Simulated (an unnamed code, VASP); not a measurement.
## One calculation of GaAs, two programs

```xyz
2
Lattice="4.2480 0.0000 0.0000 -2.1240 3.6789 0.0000 0.0000 0.0000 28.0000" Properties=species:S:1:pos:R:3 pbc="T T T"
Ga    0.0000    2.4526   14.2855
As    2.1240    1.2263   13.7145
```

Alike in both runs: task single point; functional PBE; k mesh 9 × 9 × 1; occupations gaussian, width 0.02 eV; no spin polarisation.

```csv
,VASP,unnamed code
version,VASP 6.6.1,unnamed code
potentials or method,"VASP PAW PBE potentials, release 64 (Ga_d, As), cutoff 400 eV","scalar-relativistic, plane waves, PAW"
valence electrons in the cell,18,28
```

```csv
,VASP,unnamed code,unnamed code less VASP
gap on the k mesh at the Fermi level (eV),0.27,0.28,+0.014
least direct gap on the mesh (eV),0.62,0.63,+0.010
rms of the force components (eV/Å),0.078,0.084,+0.0058
```

Atom by atom the forces differ by 0.006 eV/Å (rms over components). With one functional, cell and mesh, what is left measures potentials, basis and numerics. VASP's potentials hold 18 valence electrons a cell and the unnamed code's 28, so a difference there can come from the potentials and not from the codes.

How long it took:

- unnamed code: 18 s of wall time on 1 thread of an Arm Neoverse N1, started by `dft run input.yaml --threads 1 --pin off --max-ram 3072MiB --backend cpu --events-out ev --progress --plain --runs-dir out`.

Each time is that of a single run on a shared host, so it is rough. A time includes anything else that the run computed. The unnamed code was a development build.
